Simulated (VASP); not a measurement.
Runs of VASP 6.6.1 on In. The structure is that of space group Pm-3m (No. 221), or close to it. The cells are those of the table. This isn't the form of In at room conditions, which is tetragonal.

```tsv
task	cell	gap on the mesh (eV)	pressure (GPa)
relaxation of cell and atoms	relaxed to 5 GPa from a = 3.060 Å, 1 atom	none	5.1
single point	a = 2.864 Å, 1 atom	none	(a)
relaxation of cell and atoms	relaxed to 20 GPa from a = 3.060 Å, 1 atom	none	20.0
relaxation of cell and atoms	relaxed from a = 3.060 Å, 1 atom	none	0.0
single point	a = 2.779 Å, 1 atom	none	20.3
```

Alike in all rows: level r2SCAN; potentials or basis VASP PAW PBE potentials, release 64 (In_d); no spin polarisation; k mesh 7 × 7 × 7; cutoff (eV) 550; smearing methfessel-paxton 0.1 eV.

**Question.** Fill in the values left out.

**Answer.** (a) 10.1.

Caveats: the PAW data sets were made with another functional, which shifts forces and pressure a little; spin-orbit coupling is left out, which moves the levels of the heavy elements; the cell is relaxed towards a set pressure, so the run minimises the enthalpy, not the energy (at least some runs); the cell stands under pressure (at least some runs).

A k mesh can miss the band edges, and the runs leave out spin-orbit coupling on In.

A gap of «none» marks levels without a gap at the run's occupations.

Wall time of the runs: r2SCAN single point (2 runs), 11 to 12 s each; r2SCAN cell relaxation (3 runs), 62 to 89 s each. They ran on one MPI rank of Intel Xeon (Emerald Rapids) or Intel Xeon 8481C. Launch command: `mpirun -np 1 vasp_std > vasp.out`. Each time covers all that its run computed. The hosts were shared with other jobs.
